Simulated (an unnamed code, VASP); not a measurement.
# Two plane-wave programs on SiB4C

Contents of INCAR:

```
PREC = Accurate
ENCUT = 520
EDIFF = 1E-7
ISMEAR = 0
SIGMA = 0.1
LREAL = False
LASPH = True
NELM = 150
ALGO = Normal
ISIF = 2
LWAVE = False
LCHARG = False
ISPIN = 2
MAGMOM = 0 0 0 0 0 1
LORBIT = 11
GGA = PE
NBANDS = 23
```

KPOINTS

```
regular mesh
0
Gamma
  6 6 4
```

File POSCAR:

```
SiB4C
1.0
    3.1560375600      0.0000000000      0.0000000000
    0.0000000000      3.1560375600      0.0000000000
    0.0000000000      0.0000000000      5.2883065800
Si B C
1 4 1
Direct
    0.0000000000      0.0000000000      0.0000000000
    0.0000000000      0.0000000000      0.5993260100
    0.5000000000      0.5000000000      0.0993470000
    0.5000000000      0.5000000000      0.9006530000
    0.0000000000      0.0000000000      0.4006739900
    0.5000000000      0.5000000000      0.5000000000
```

Input for the unnamed code:

```yaml
crystal:
  lattice:
    - [3.15603756, 0.0, 0.0]
    - [0.0, 3.15603756, 0.0]
    - [0.0, 0.0, 5.28830658]
  atoms:
    - { symbol: Si, position: [0.0, 0.0, 0.0] }
    - { symbol: B, position: [0.0, 0.0, 0.59932601] }
    - { symbol: B, position: [0.5, 0.5, 0.099347] }
    - { symbol: B, position: [0.5, 0.5, 0.900653] }
    - { symbol: B, position: [0.0, 0.0, 0.40067399] }
    - { symbol: C, position: [0.5, 0.5, 0.5], spin: 1.0 }
basis:
  ecutwfc: 420
kpoints:
  mp_grid: { grid: [6, 6, 4] }
hamiltonian:
  xc: pbe
scf:
  occupations: { method: gaussian, width: 0.1 }
  lower_state_search: "off"
output:
  forces: true
  stress: true
  eigenvalues: true
  populations: true
magnetization:
  spin_polarized: true
```

Change from the starting cell: species swapped into the LaNdC4 type (P4/mmm, No. 123).

Alike in both runs: task single point; functional PBE; k mesh 6 × 6 × 4; occupations gaussian, width 0.1 eV; collinear spin.

```csv
,VASP,unnamed code
version,VASP 6.6.1,unnamed code
potentials or method,"VASP PAW PBE potentials, release 64 (Si, B, C)","scalar-relativistic, plane waves, PAW"
plane-wave cutoff (eV),520,420
valence electrons in the cell,20,20
```

```csv
,VASP,unnamed code,unnamed code less VASP
gap on the k mesh at the Fermi level (eV),none,none,-
rms of the force components (eV/Å),22.715,22.010,-0.7049
net moment per atom (μB),0.00,0.00,0.000
```

Atom by atom the forces differ by 0.706 eV/Å (rms over components). A gap of «none» marks a metal or a gap that the smearing closes. The unnamed code's warnings: seeded moment not kept.

Run times:

|  | unnamed code | VASP |
| --- | --- | --- |
| wall time | 5.1 s | not given |
| run on | 1 thread | 1 core |
| processor | Intel Xeon 6975P-C (Granite Rapids) | Intel Xeon 6975P-C (Granite Rapids) |
| launch command | `dft run input.yaml --threads 1 --pin off --max-ram 2560MiB --backend cpu --events-out ev --progress --plain --runs-dir out` | `mpirun -np 1 vasp_std > vasp.out` |

Each run was timed once on a host shared with other jobs, which can slow it. A time includes anything else that the run computed. The unnamed code was a development build. These times show the scale of the cost.
